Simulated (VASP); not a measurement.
# Ta in VASP: single point with r2SCAN

Aim: the single point of Ta with r2SCAN.

All numbers are computed with VASP 6.6.1; they aren't measurements. Logs are shortened: lines on timing, memory, paths and dates and some standing lists are left out, and cuts for length are marked.

## (1) The cell of the first run

The cell holds a wire or tube with vacuum around it, 4 atoms: a = 22.709 Å, b = 22.709 Å, c = 2.377 Å, α = 90.00°, β = 90.00°, γ = 90.00°.

## (2) Single point, r2SCAN

POSCAR

```
Ta
1.0
   22.7091110000      0.0000000000      0.0000000000
    0.0000000000     22.7091110000      0.0000000000
    0.0000000000      0.0000000000      2.3772800000
Ta
4
Direct
    0.3186290000      0.8186290000      0.0000000000
    0.1813710000      0.3186290000      0.0000000000
    0.6813710000      0.1813710000      0.0000000000
    0.8186290000      0.6813710000      0.0000000000
```

INCAR.step1

```
PREC = Accurate
ENCUT = 520
ISMEAR = 1
SIGMA = 0.2
LREAL = False
LASPH = True
NELM = 60
NBANDS = 30
GGA = PE
ALGO = Normal
EDIFF = 1E-4
LWAVE = True
LCHARG = False
```

INCAR.step2

```
PREC = Accurate
ENCUT = 520
EDIFF = 1E-6
ISMEAR = 1
SIGMA = 0.2
LREAL = False
LASPH = True
NELM = 60
ALGO = Normal
ISIF = 2
LWAVE = False
LCHARG = False
METAGGA = R2SCAN
LMIXTAU = True
NBANDS = 30
ISTART = 1
```

KPOINTS

```
Automatic mesh
0
Gamma
  1 1 10
```

Potentials or basis: VASP PAW PBE potentials, release 64 (Ta_pv).

Command:

```
$ cat potpaw_PBE.64/Ta_pv/POTCAR > POTCAR
$ cp INCAR.step1 INCAR
$ mpirun -np 1 vasp_std > vasp.out
$ cp INCAR.step2 INCAR
$ mpirun -np 1 vasp_std > vasp.out
```

OUTCAR:

```text
PREC = Accurate
   ENCUT = 520
   EDIFF = 1E-6
   ISMEAR = 1
   LREAL = False
   LASPH = True
   NELM = 60
   ISIF = 2
   METAGGA = R2SCAN
   ISTART = 1

 ion  position               nearest neighbor table
   1  0.319  0.819  0.000-
   2  0.181  0.319  0.000-
   3  0.681  0.181  0.000-
   4  0.819  0.681  0.000-

  LATTYP: Found a simple tetragonal cell.
 ALAT       =    22.7091110000
 C/A-ratio  =     0.1046839746

  Lattice vectors:

 A1 = (  22.7091110000,   0.0000000000,   0.0000000000)
 A2 = (   0.0000000000,  22.7091110000,   0.0000000000)
 A3 = (   0.0000000000,   0.0000000000,   2.3772800000)

Analysis of symmetry for initial positions (statically):
=====================================================================
 Subroutine PRICEL returns:
 Original cell was already a primitive cell.

 Routine SETGRP: Setting up the symmetry group for a
 simple tetragonal supercell.

 Subroutine GETGRP returns: Found 16 space group operations
 (whereof  8 operations were pure point group operations)
 out of a pool of 16 trial point group operations.

The static configuration has the point symmetry C_4h.
 The point group associated with its full space group is D_4h.

Analysis of symmetry for dynamics (positions and initial velocities):
=====================================================================
 Subroutine PRICEL returns:
 Original cell was already a primitive cell.

 Routine SETGRP: Setting up the symmetry group for a
 simple tetragonal supercell.

 Subroutine GETGRP returns: Found 16 space group operations
 (whereof  8 operations were pure point group operations)
 out of a pool of 16 trial point group operations.

The dynamic configuration has the point symmetry C_4h.
 The point group associated with its full space group is D_4h.

 Subroutine INISYM returns: Found 16 space group operations
 (whereof  8 operations are pure point group operations),
 and found     1 'primitive' translations

----------------------------------------------------------------------------------------

                                     Primitive cell

  volume of cell :    1225.9721

  direct lattice vectors                    reciprocal lattice vectors
    22.709111000  0.000000000  0.000000000     0.044035189  0.000000000  0.000000000
     0.000000000 22.709111000  0.000000000     0.000000000  0.044035189  0.000000000
     0.000000000  0.000000000  2.377280000     0.000000000  0.000000000  0.420648809

  length of vectors
    22.709111000 22.709111000  2.377280000     0.044035189  0.044035189  0.420648809

  position of ions in fractional coordinates (direct lattice)
     0.318629000  0.818629000  0.000000000
     0.181371000  0.318629000  0.000000000
     0.681371000  0.181371000  0.000000000
     0.818629000  0.681371000  0.000000000

  ion indices of the primitive-cell ions
   primitive index   ion index
                 1           1
                 2           2
                 3           3
                 4           4

----------------------------------------------------------------------------------------

 KPOINTS: Automatic mesh

Automatic generation of k-mesh.
 Grid dimensions read from file:
 generate k-points for:    1    1   10

 Generating k-lattice:

  Cartesian coordinates                     Fractional coordinates (reciprocal lattice)
     0.044035189  0.000000000  0.000000000     1.000000000  0.000000000  0.000000000
     0.000000000  0.044035189  0.000000000     0.000000000  1.000000000  0.000000000
     0.000000000  0.000000000  0.042064881     0.000000000  0.000000000  0.100000000

  Length of vectors
     0.044035189  0.044035189  0.042064881

  Shift w.r.t. Gamma in fractional coordinates (k-lattice)
     0.000000000  0.000000000  0.000000000

 Subroutine IBZKPT returns following result:
 ===========================================

 Found      6 irreducible k-points:

 Following reciprocal coordinates:
            Coordinates               Weight
  0.000000  0.000000  0.000000      1.000000
  0.000000  0.000000  0.100000      2.000000
  0.000000  0.000000  0.200000      2.000000
  0.000000  0.000000  0.300000      2.000000
  0.000000  0.000000  0.400000      2.000000
  0.000000  0.000000  0.500000      1.000000
   k-points           NKPTS =      6   k-points in BZ     NKDIM =      6   number of bands    NBANDS=     30
   number of dos      NEDOS =    301   number of ions     NIONS =      4
   total plane-waves  NPLWV = 583200
   dimension x,y,z NGX =   180 NGY =  180 NGZ =   18
   dimension x,y,z NGXF=   360 NGYF=  360 NGZF=   36
   ions per type =               4
   NGX,Y,Z   is equivalent  to a cutoff of  13.18, 13.18, 12.59 a.u.
   NGXF,Y,Z  is equivalent  to a cutoff of  26.35, 26.35, 25.18 a.u.
 SYSTEM =  unknown system
   PREC   = accura    normal or accurate (medium, high low for compatibility)
   ISTART =      1    job   : 0-new  1-cont  2-samecut
   ICHARG =      0    charge: 1-file 2-atom 10-const
   ISPIN  =      1    spin polarized calculation?
   LNONCOLLINEAR =      F non collinear calculations
   LSORBIT =      F    spin-orbit coupling
   LASPH  =      T    aspherical Exc in radial PAW
   ENCUT  =  520.0 eV  38.22 Ry    6.18 a.u.  42.22 42.22  4.42*2*pi/ulx,y,z
   NELM   =     60;   NELMIN=  2; NELMDL=  0     # of ELM steps
   EDIFF  = 0.1E-05   stopping-criterion for ELM
   LREAL  =      F    real-space projection
   EDIFFG = 0.1E-04   stopping-criterion for IOM
   NSW    =      0    number of steps for IOM
   IBRION =     -1    ionic relax: 0-MD 1-quasi-New 2-CG
   NFREE  =      0    steps in history (QN), initial steepest desc. (CG)
   ISIF   =      2    stress and relaxation
   ISYM   =      2    0-nonsym 1-usesym 2-fastsym
   POTIM  = 0.5000    time-step for ionic-motion
   TEBEG  =    0.0;   TEEND  =   0.0 temperature during run
   PSTRESS=    0.0 pullay stress
   NELECT =      44.0000    total number of electrons
   NUPDOWN=      -1.0000    fix difference up-down
   EMIN   =  10.00;   EMAX   =-10.00  energy-range for DOS
   EFERMI =   0.00;   METHOD = LEGACY
   ISMEAR =     1;   SIGMA  =   0.20  broadening in eV -4-tet -1-fermi 0-gaus
   EFERMI_NEDOS =   21; number of points for ismear=-14 and -15
   IALGO  =     38    algorithm
   IMIX   =      4    mixing-type and parameters
     AMIX     =   0.40;   BMIX     =  1.00
     AMIX_MAG =   1.60;   BMIX_MAG =  1.00
  volume/ion in A,a.u.               =     306.49      2068.32
  Fermi-wavevector in a.u.,A,eV,Ry     =   0.540006  1.020464  3.967552  0.291607
  Thomas-Fermi vector in A             =   1.566943
   LORBIT       =      0    0 simple, 1 ext, 2 COOP (PROOUT), +10 PAW based schemes
   METAGGA = R2SCAN    functional components
   LHFCALC =     F    Hartree Fock is set to
   AEXX    =    0.0000 exact exchange contribution
   IVDW    =     0    specifies the selected vdW correction
   LEPSILON=     F    determine dielectric tensor
   LRPA    =     F    only Hartree local field effects (RPA)
 non-spin polarized calculation
 Methfessel and Paxton  Order N= 1 SIGMA  =   0.20
  energy-cutoff  :      520.00
  volume of cell :     1225.97
 maximum number of plane-waves:     33221
 NGX is ok and might be reduce to   180

 number of electron      43.9999998 magnetization

 Free energy of the ion-electron system (eV)
  ---------------------------------------------------
  ext. energy  EPLUGINS =         0.00000000
  ---------------------------------------------------
  free energy    TOTEN  =      -171.98338410 eV

  energy without entropy =     -171.95262167  energy(sigma->0) =     -171.97312996

 E-fermi :  -3.6085     XC(G=0):  -1.7967

 val. band max:       -3.6553393959   @ k =   0.0000   0.0000   0.1000
 cond. band min:      -3.4855872642   @ k =   0.0000   0.0000   0.2000
 fundamental gap:      0.1697521317
 Fermi energy:        -3.6085016659

 k-point     1 :       0.0000    0.0000    0.0000
  band No.  band energies     occupation
      1     -39.7906      2.00000
      2     -39.7906      2.00000
      3     -39.7906      2.00000
      4     -39.7906      2.00000
      5     -39.7904      2.00000
      6     -39.7904      2.00000
[... 22 lines left out ...]
     29      -2.1390     -0.00000
     30      -2.1355     -0.00000

 k-point     2 :       0.0000    0.0000    0.1000
  band No.  band energies     occupation
      1     -39.7455      2.00000
      2     -39.7455      2.00000
      3     -39.7455      2.00000
      4     -39.7455      2.00000
      5     -39.7453      2.00000
      6     -39.7453      2.00000
[... 22 lines left out ...]
     29      -2.2823     -0.00000
     30      -2.2795     -0.00000

 k-point     3 :       0.0000    0.0000    0.2000
  band No.  band energies     occupation
      1     -39.6258      2.00000
      2     -39.6258      2.00000
      3     -39.6258      2.00000
      4     -39.6258      2.00000
      5     -39.6256      2.00000
      6     -39.6256      2.00000
[... 22 lines left out ...]
     29      -3.1011     -0.00196
     30      -3.1011     -0.00196

 k-point     4 :       0.0000    0.0000    0.3000
  band No.  band energies     occupation
      1     -40.1558      2.00000
      2     -40.1558      2.00000
      3     -40.1558      2.00000
      4     -40.1558      2.00000
      5     -39.4740      2.00000
      6     -39.4740      2.00000
[... 22 lines left out ...]
     29      -2.3053     -0.00000
     30      -2.3053     -0.00000

 k-point     5 :       0.0000    0.0000    0.4000
  band No.  band energies     occupation
      1     -40.9764      2.00000
      2     -40.9764      2.00000
      3     -40.9764      2.00000
      4     -40.9764      2.00000
      5     -39.3480      2.00000
      6     -39.3480      2.00000
[... 22 lines left out ...]
     29      -1.5286     -0.00000
     30      -1.5286     -0.00000

 k-point     6 :       0.0000    0.0000    0.5000
  band No.  band energies     occupation
      1     -41.2746      2.00000
      2     -41.2746      2.00000
      3     -41.2746      2.00000
      4     -41.2746      2.00000
      5     -39.2991      2.00000
      6     -39.2991      2.00000
[... 22 lines left out ...]
     29      -0.9991     -0.00000
     30      -0.9990     -0.00000

------------------------ aborting loop because EDIFF is reached ----------------------------------------

  FORCE on cell =-STRESS in cart. coord.  units (eV):
  Direction    XX          YY          ZZ          XY          YZ          ZX
  --------------------------------------------------------------------------------------
  -------------------------------------------------------------------------------------
  Total        0.0164541      0.0164541      1.8319795      0.0000000      0.0000000      0.0000000
  in kB        0.0215033      0.0215033      2.3941458      0.0000000      0.0000000      0.0000000
  external PRESSURE =       0.8123841 kB  Pullay stress =       0.0000000 kB

 VOLUME and BASIS-vectors are now :
 -----------------------------------------------------------------------------
  energy-cutoff  :      520.00
  volume of cell :     1225.97
      direct lattice vectors                 reciprocal lattice vectors
    22.709111000  0.000000000  0.000000000     0.044035189  0.000000000  0.000000000
     0.000000000 22.709111000  0.000000000     0.000000000  0.044035189  0.000000000
     0.000000000  0.000000000  2.377280000     0.000000000  0.000000000  0.420648809

 POSITION                                       TOTAL-FORCE (eV/Angst)
 -----------------------------------------------------------------------------------
      7.23578     18.59034      0.00000         0.000634      0.000634      0.000000
      4.11877      7.23578      0.00000        -0.000634      0.000634     -0.000000
     15.47333      4.11877      0.00000        -0.000634     -0.000634      0.000000
     18.59034     15.47333      0.00000         0.000634     -0.000634      0.000000
 -----------------------------------------------------------------------------------
    total drift:                               -0.000000      0.000000      0.000000

  FREE ENERGIE OF THE ION-ELECTRON SYSTEM (eV)
  ---------------------------------------------------
  free  energy   TOTEN  =      -171.9833840989 eV

  energy  without entropy=     -171.9526216692  energy(sigma->0) =     -171.97312996
```

It took 44 min on 1 thread of Oxide Virtual Turin-like, shared host; peak memory 1.2 GiB.

What came out:

| Quantity | Value |
| --- | --- |
| Free energy | -171.9834 eV |
| Band gap on the k mesh | zero (bands 22 and 23 overlap by 2.67 eV) |

Caveat: the PAW data sets were made with another functional, which shifts forces and pressure a little; spin-orbit coupling is left out, which moves the levels of the heavy elements.

The gap in the log of VASP goes by the Fermi energy; the results here count the filled bands.